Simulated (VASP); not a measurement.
A run of VASP 6.6.1 is set up as follows.

INCAR

```
SYSTEM = GaSb
PREC = Accurate ; ENCUT = 400
EDIFF = 1E-6 ; ISMEAR = 0
SIGMA = 0.05 ; LREAL = .FALSE.
LASPH = .TRUE. ; NELM = 120
ALGO = Normal ; ISIF = 2
LWAVE = .FALSE. ; LCHARG = .FALSE.
LDIPOL = .TRUE. ; IDIPOL = 3
DIPOL = 0.5 0.5 0.371 ; GGA = PE
NBANDS = 46 ; GGA_COMPAT = .FALSE.
NELMDL = -8
```

File KPOINTS:

```
Automatic mesh
0
G
  8 6 1
  0 0 0
```

Contents of POSCAR:

```
GaSb
1.0
    4.3941958043      0.0000000000      0.0000000000
    0.0000000000      6.2143313033      0.0000000000
    0.0000000000      0.0000000000     26.0338588076
Ga Sb
4 4
Direct
    0.0000000000     -0.0646986642      0.2617268009
    0.5000000000      0.3556305113      0.3229217694
    0.0000000000     -0.1346057274      0.4100479600
    0.5000000000      0.2939244823      0.5049451059
    0.5000000000      0.1449142234      0.2321980755
    0.0000000000      0.6067087373      0.3273607783
    0.5000000000      0.1162385702      0.4110376164
    0.0000000000      0.6258171637      0.4992179898
```

Potentials or basis: VASP PAW PBE potentials, release 64 (Ga_d, Sb).

Command:

```sh
$ cat potpaw_PBE.64/Ga_d/POTCAR potpaw_PBE.64/Sb/POTCAR > POTCAR
$ mpirun -np 1 vasp_std > vasp.out
```

Task: What does it give for the band gap on the k mesh?

Result: Zero (bands 36 and 37 overlap by 0.38 eV).

Task: Predict the largest force.

Result: 1.298 eV/Å.

Forces on the atoms (eV/Å):
```
Ga   0.000 -0.139 -0.064
Ga   0.000  0.137 -0.122
Ga   0.000 -0.549  0.189
Ga   0.000  1.251 -0.347
Sb   0.000  0.008  0.053
Sb   0.000  0.022 -0.050
Sb   0.000 -0.280 -0.092
Sb   0.000 -0.449  0.433
```

Caveat: spin-orbit coupling is left out, which moves the levels of the heavy elements.

The PBE single point behind this (8 atoms in its input) took 11 min of wall time on one MPI rank of Intel Xeon Platinum 8375C (Ice Lake). The host was shared, so the time is rough.
